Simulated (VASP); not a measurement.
Al16HNO23 (a cell with a defect), 41 atoms in the cell. The cell holds a defect, 41 atoms: a = 5.181 Å, b = 10.361 Å, c = 10.361 Å, α = 55.29°, β = 55.29°, γ = 55.29°. 

```yaml
Program: VASP 6.6.1
Task: relaxation of the atoms
Functional: PBE
Potentials_or_basis: VASP PAW PBE potentials, release 64 (Al, O, N, H)
Cutoff: 520 eV
k_mesh: 1 × 1 × 1, shifted
Occupations: gaussian, width 0.01 eV
Spin: collinear spin
Fixed_moment: 1 μB
Dipole_correction: no
Charge: -1
Further_INCAR_settings: LREAL = Auto; ALGO = Normal; EDIFF = 1e-07; ISYM = -1; IBRION = 2; EDIFFG = -0.03; NSW = 100; NELECT = 193.0
```

Potentials or basis: VASP PAW PBE potentials, release 64 (Al, O, N, H).

Launch:

```bash
$ cat potpaw_PBE.64/Al/POTCAR potpaw_PBE.64/O/POTCAR potpaw_PBE.64/N/POTCAR potpaw_PBE.64/H/POTCAR > POTCAR
$ mpirun -np 4 vasp_std > vasp.out
```

Hardware: 4 MPI ranks on Intel(R) Xeon(R) 6975P-C (Granite Rapids), with other jobs on the host.

Q: How long does it take, and how much memory?

A: Wall time 20 min on 4 MPI ranks on Intel(R) Xeon(R) 6975P-C (Granite Rapids), with other jobs on the host, peak memory 0.33 GiB a rank. Counts: scf iterations 357, k points 1, ion steps 38.
